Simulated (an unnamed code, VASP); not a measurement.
**Two plane-wave programs on Al7Ni8**

INCAR

```
ALGO     = Normal         # electronic algorithm
EDIFF    = 1E-7           # SCF threshold, eV
ENCUT    = 520            # plane-wave cutoff, eV
GGA      = PE             # functional
ISIF     = 2              # what is computed and relaxed
ISMEAR   = 1              # smearing method
LASPH    = True           # aspherical terms in the spheres
LCHARG   = False          # write CHGCAR
LREAL    = Auto         
LWAVE    = False          # write WAVECAR
NBANDS   = 64             # bands
NELM     = 60             # most SCF steps
PREC     = Accurate       # precision mode
SIGMA    = 0.1            # smearing width, eV
```

The input KPOINTS:

```
k-points
0
Gamma
  6 6 6
```

File POSCAR:

```
Al7Ni8
1.0
    5.7836525300      0.0000000000      0.0000000000
    0.0000000000      5.7836525300      0.0000000000
    0.0000000000      0.0000000000      5.7836525300
Ni Al
8 7
Direct
   -0.0268642600     -0.0287885900      0.0002472900
    0.0122604800      0.0104615300      0.5002364300
   -0.0270361800      0.5268244700      0.0002385800
    0.0120842100      0.4877057000      0.5002447800
    0.5281555700     -0.0283850700      0.0002437700
    0.4890512800      0.0107500100      0.5002404400
    0.5286822400      0.5267755700      0.0002379300
    0.4894438600      0.4876347400      0.5002442300
    0.2505075900      0.2493981800      1.0002355000
    0.2507368300      0.7488509400      0.2477704700
    0.2507362900      0.7488620600      0.7527104500
    0.7508839900      0.2490981200      0.2477621000
    0.7508865500      0.2490958400      0.7527187300
    0.7505821700      0.7493355600      0.2765935300
    0.7505844500      0.7493442400      0.7238884300
```

Input for the unnamed code:

```yaml
crystal:
  lattice:
    - [5.78365253, 0.0, 0.0]
    - [0.0, 5.78365253, 0.0]
    - [0.0, 0.0, 5.78365253]
  atoms:
    - { symbol: Ni, position: [-0.02686426, -0.02878859, 0.00024729] }
    - { symbol: Al, position: [0.25050759, 0.24939818, 1.0002355] }
    - { symbol: Ni, position: [0.01226048, 0.01046153, 0.50023643] }
    - { symbol: Al, position: [0.25073683, 0.74885094, 0.24777047] }
    - { symbol: Ni, position: [-0.02703618, 0.52682447, 0.00023858] }
    - { symbol: Al, position: [0.25073629, 0.74886206, 0.75271045] }
    - { symbol: Ni, position: [0.01208421, 0.4877057, 0.50024478] }
    - { symbol: Al, position: [0.75088399, 0.24909812, 0.2477621] }
    - { symbol: Ni, position: [0.52815557, -0.02838507, 0.00024377] }
    - { symbol: Al, position: [0.75088655, 0.24909584, 0.75271873] }
    - { symbol: Ni, position: [0.48905128, 0.01075001, 0.50024044] }
    - { symbol: Al, position: [0.75058217, 0.74933556, 0.27659353] }
    - { symbol: Ni, position: [0.52868224, 0.52677557, 0.00023793] }
    - { symbol: Al, position: [0.75058445, 0.74934424, 0.72388843] }
    - { symbol: Ni, position: [0.48944386, 0.48763474, 0.50024423] }
basis:
  ecutwfc: 420
  xc_grid: 2
hamiltonian:
  xc: pbe
  pseudopotentials: { kind: paw, paw: { folder: soft_1 } }
kpoints:
  mp_grid: { grid: [6, 6, 6] }
scf:
  occupations: { method: methfessel_paxton, width: 0.1 }
  max_iter: 160
output:
  forces: true
  eigenvalues: true
checkpoint:
  write: "../q0.top.mesh.run"
  compress: false
  write_wavefunctions: false
  write_every: 100000
```

Alike in both runs: task single point; functional PBE; k mesh 6 × 6 × 6; occupations methfessel-paxton of order 1, width 0.1 eV; no spin polarisation.

|  | VASP | unnamed code |
| --- | --- | --- |
| version | VASP 6.6.1 | unnamed code |
| potentials or method | VASP PAW PBE potentials, release 64 (Ni, Al) | plane-wave PAW DFT |
| plane-wave cutoff (eV) | 520 | 420 |
| valence electrons in the cell | 101 | 165 |

```tsv
	VASP	unnamed code	unnamed code less VASP
rms of the force components (eV/Å)	0.030	0.033	+0.0033
```

VASP's potentials hold 101 valence electrons a cell and the unnamed code's 165, so a difference there can come from the potentials and not from the codes. The unnamed code's warnings: structure snapped to symmetry.

Cost of the runs:

|  | unnamed code | VASP |
| --- | --- | --- |
| wall time | 4.7 s | not given |
| run on | 2 threads | 1 core |
| processor | AMD EPYC 7R13 (Zen 3) | virtual AMD Turin |
| GPUs | 1 NVIDIA H100 GPU | none |
| launch command | not recorded | `mpirun -np 1 vasp_std > vasp.out` |

Each run was timed once on a host shared with other jobs, which can slow it. A time includes anything else that the run computed. The unnamed code was a development build. These times show the scale of the cost.
